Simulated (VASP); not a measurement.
# SiC (Cc) in VASP: further runs, part 2 of 2

VASP 6.6.1. The steps go on from the part before.

## (5) Single point, LDA

INCAR reads:

```
SYSTEM = SiC
ALGO = Normal ; EDIFF = 1E-6
ENCUT = 600 ; GGA = CA
GGA_COMPAT = .False. ; ISIF = 2
ISMEAR = -1 ; LASPH = .True.
LCHARG = .True. ; LELF = .True.
LREAL = Auto ; LVHAR = .True.
LWAVE = .False. ; NBANDS = 86
NELM = 120 ; PREC = Accurate
SIGMA = 0.01
```

KPOINTS reads:

```
Automatic mesh
0
Gamma
  1 1 1
  0.25 0.25 0.25
```

POSCAR reads:

```
SiC
1.0
    6.1879230296      0.0000000560      0.0000000000
   -3.0939615633      5.3588985123      0.0000000000
    0.0000000000      0.0000000000     10.1287833600
Si C
16 16
Direct
    0.3345557763      0.1657348999      0.9375833803
    0.1657348999      0.3345557763      0.4375833803
    0.0009727514     -0.0013524553      0.6875845531
   -0.0013524553      0.0009727514      0.1875845531
    0.3345557763      0.6657348999      0.9375833803
    0.1657348999      0.8345557763      0.4375833803
    0.0009727514      0.4986475447      0.6875845531
   -0.0013524553      0.5009727514      0.1875845531
    0.8345557763      0.1657348999      0.9375833803
    0.6657348999      0.3345557763      0.4375833803
    0.5009727514     -0.0013524553      0.6875845531
    0.4986475447      0.0009727514      0.1875845531
    0.8345557763      0.6657348999      0.9375833803
    0.6657348999      0.8345557763      0.4375833803
    0.5009727514      0.4986475447      0.6875845531
    0.4986475447      0.5009727514      0.1875845531
    0.3351518761      0.1645618365      0.7501244826
    0.1645618365      0.3351518761      0.2501244826
   -0.0001746882      0.0005500033      0.5007065840
    0.0005500033     -0.0001746882      0.0007065840
    0.3351518761      0.6645618365      0.7501244826
    0.1645618365      0.8351518761      0.2501244826
   -0.0001746882      0.5005500033      0.5007065840
    0.0005500033      0.4998253118      0.0007065840
    0.8351518761      0.1645618365      0.7501244826
    0.6645618365      0.3351518761      0.2501244826
    0.4998253118      0.0005500033      0.5007065840
    0.5005500033     -0.0001746882      0.0007065840
    0.8351518761      0.6645618365      0.7501244826
    0.6645618365      0.8351518761      0.2501244826
    0.4998253118      0.5005500033      0.5007065840
    0.5005500033      0.4998253118      0.0007065840
```

Potentials or basis: VASP PAW LDA potentials, release 64 (Si, C).

The run is started by

```sh
> cat potpaw_LDA.64/Si/POTCAR potpaw_LDA.64/C/POTCAR > POTCAR
> mpirun -np 1 vasp_std > vasp.out
```

OUTCAR:

```text
SYSTEM = SiC
   EDIFF = 1E-6
   ENCUT = 600
   GGA = CA
   ISIF = 2
   ISMEAR = -1
   LASPH = .True.
   LREAL = Auto
   NELM = 120
   PREC = Accurate

 ion  position               nearest neighbor table
   1  0.335  0.166  0.938-  28 1.89  17 1.90  20 1.90  32 1.90  12 3.09   9 3.09   9 3.09  13 3.09
                            13 3.09   5 3.09   5 3.09  15 3.10  11 3.10   3 3.10  16 3.10   4 3.11
   2  0.166  0.335  0.438-  23 1.89  18 1.90  19 1.90  31 1.90   7 3.09  10 3.09  10 3.09  14 3.09
                            14 3.09   6 3.09   6 3.09  16 3.10   8 3.10   4 3.10  15 3.10   3 3.11
   3  0.001  0.999  0.688-  25 1.89  19 1.89  29 1.90  17 1.90   6 3.09  11 3.09  11 3.09  15 3.09
                            15 3.09   7 3.09   7 3.09  13 3.10   9 3.10   1 3.10  14 3.10   2 3.11
   4  0.999  0.001  0.188-  22 1.89  20 1.89  30 1.90  18 1.90   9 3.09  12 3.09  12 3.09  16 3.09
                            16 3.09   8 3.09   8 3.09  14 3.10   6 3.10   2 3.10  13 3.10   1 3.11
   5  0.335  0.666  0.938-  32 1.89  21 1.90  24 1.90  28 1.90  16 3.09  13 3.09  13 3.09   9 3.09
                             9 3.09   1 3.09   1 3.09  11 3.10  15 3.10   7 3.10  12 3.10   8 3.11
   6  0.166  0.835  0.438-  19 1.89  22 1.90  23 1.90  27 1.90   3 3.09  14 3.09  14 3.09  10 3.09
                            10 3.09   2 3.09   2 3.09  12 3.10   4 3.10   8 3.10  11 3.10   7 3.11
[... 557 lines left out ...]
     76      13.4598      0.00000
 [bands above 76 left out]

------------------------ aborting loop because EDIFF is reached ----------------------------------------

  FORCE on cell =-STRESS in cart. coord.  units (eV):
  Direction    XX          YY          ZZ          XY          YZ          ZX
  --------------------------------------------------------------------------------------
  -------------------------------------------------------------------------------------
  Total      -20.9706389    -22.2581374     -9.6329289     -1.1150064     -0.0162434     -0.0093781
  in kB     -100.0332834   -106.1748561    -45.9506033     -5.3187577     -0.0774836     -0.0447351
  external PRESSURE =     -84.0529143 kB  Pullay stress =       0.0000000 kB

 VOLUME and BASIS-vectors are now :
 -----------------------------------------------------------------------------
  energy-cutoff  :      600.00
  volume of cell :      335.88
      direct lattice vectors                 reciprocal lattice vectors
     6.187923030  0.000000056  0.000000000     0.161605112  0.093302757  0.000000000
    -3.093961563  5.358898512  0.000000000    -0.000000002  0.186605511  0.000000000
     0.000000000  0.000000000 10.128783360     0.000000000  0.000000000  0.098728541

 POSITION                                       TOTAL-FORCE (eV/Angst)
 -----------------------------------------------------------------------------------
      1.55743      0.88816      9.49658        -0.089694      0.050833     -0.002693
     -0.00955      1.79285      4.43219         0.088870     -0.052260     -0.002693
     -3.08376      5.35165      6.96439         0.077197     -0.032215     -0.027048
      6.17654      0.00521      1.90000        -0.066498      0.050747     -0.027048
      0.01045      3.56761      9.49658        -0.089694      0.050833     -0.002693
     -1.55653      4.47230      4.43219         0.088870     -0.052260     -0.002693
[... 24 lines left out ...]
      1.54420      2.68240      5.07155        -0.070275      0.029200      0.015899
      1.55092      2.67851      0.00716         0.060426     -0.046260      0.015899
 -----------------------------------------------------------------------------------
    total drift:                               -0.000507     -0.000878      0.027757

  FREE ENERGIE OF THE ION-ELECTRON SYSTEM (eV)
  ---------------------------------------------------
  free  energy   TOTEN  =      -272.1629331086 eV

  energy  without entropy=     -272.1629331086  energy(sigma->0) =     -272.16293311
```

stdout:

```text
POSCAR found type information on POSCAR SiC
 POSCAR found :  2 types and      32 ions
 scaLAPACK will be used
 LDA part: xc-table for (Slater(with rela. corr.)+CA(PZ))
 , standard interpolation
 POSCAR, INCAR and KPOINTS ok, starting setup
 FFT: planning ... GRIDC
 FFT: planning ... GRID_SOFT
 FFT: planning ... GRID
 WAVECAR not read
 entering main loop
```

Run time: 10 min. Hardware: 1 thread of Intel Xeon 8259CL, shared host; peak memory 0.37 GiB.

Results:

```
Free energy            : -272.1629 eV
Pressure               : -8.4 GPa
Largest force          : 0.170 eV/Å
Band gap on the k mesh : 4.09 eV
```

Forces in eV/Å, atoms in the order of the input:
```
Si  -0.090  0.051 -0.003
Si   0.089 -0.052 -0.003
Si   0.077 -0.032 -0.027
Si  -0.066  0.051 -0.027
Si  -0.090  0.051 -0.003
Si   0.089 -0.052 -0.003
Si   0.077 -0.032 -0.027
Si  -0.066  0.051 -0.027
Si  -0.090  0.051 -0.003
Si   0.089 -0.052 -0.003
Si   0.077 -0.032 -0.027
Si  -0.066  0.051 -0.027
Si  -0.090  0.051 -0.003
Si   0.089 -0.052 -0.003
Si   0.077 -0.032 -0.027
Si  -0.066  0.051 -0.027
C   -0.147  0.085  0.014
C    0.147 -0.085  0.014
C   -0.070  0.029  0.016
C    0.060 -0.046  0.016
C   -0.147  0.085  0.014
C    0.147 -0.085  0.014
C   -0.070  0.029  0.016
C    0.060 -0.046  0.016
C   -0.147  0.085  0.014
C    0.147 -0.085  0.014
C   -0.070  0.029  0.016
C    0.060 -0.046  0.016
C   -0.147  0.085  0.014
C    0.147 -0.085  0.014
C   -0.070  0.029  0.016
C    0.060 -0.046  0.016
```

Stress tensor (GPa, compression positive):
```
-10.00  -0.53   0.00
 -0.53 -10.62  -0.01
  0.00  -0.01  -4.60
```

Levels at points of the mesh, in eV from the valence-band top:
```csv
k point,band 62,band 63,band 64,band 65,band 66,band 67
"(0.25, 0.25, 0.25)",-0.55,-0.35,0.00,4.12,4.17,4.56
```

Caveat: the k points lie up to 0.59 Å⁻¹ apart; a shifted mesh leaves out Γ, where band edges can lie.

## (6) The runs side by side

```tsv
level	potentials or basis	cell	k mesh	cutoff (eV)	gap on the mesh (eV)	pressure (GPa)	largest force (eV/Å)
PBE	VASP PAW PBE potentials, release 64 (Si, C)	a = 3.094, b = 3.094, c = 10.129 Å, angles 90.0, 90.0, 120.0°, 8 atoms, atomic positions A	2 × 2 × 1, shifted	600	4.17	-1.4	0.17
r2SCAN	VASP PAW PBE potentials, release 64 (Si, C)	a = 3.094, b = 3.094, c = 10.129 Å, angles 90.0, 90.0, 120.0°, 8 atoms, atomic positions A	2 × 2 × 1, shifted	660	4.65	-5.0	0.18
PBE	VASP PAW PBE potentials, release 64 (Si, C)	a = 6.188, b = 6.188, c = 10.129 Å, angles 90.0, 90.0, 120.0°, 32 atoms, atomic positions B	1 × 1 × 1	600	1.96	3.4	0.45
LDA	VASP PAW LDA potentials, release 64 (Si, C)	a = 6.188, b = 6.188, c = 10.129 Å, angles 90.0, 90.0, 120.0°, 32 atoms, atomic positions B	1 × 1 × 1, shifted	600	4.09	-8.4	0.17
```

Alike in all rows: task single point; no spin polarisation; smearing fermi-dirac 0.01 eV.

Caveats: all runs use coarse meshes; a shifted mesh leaves out Γ, where band edges can lie (at least some runs); the PAW data sets were made with another functional, which shifts forces and pressure a little (at least some runs).

Total energies depend on the potentials used, so only differences within one code and one set of settings carry meaning.
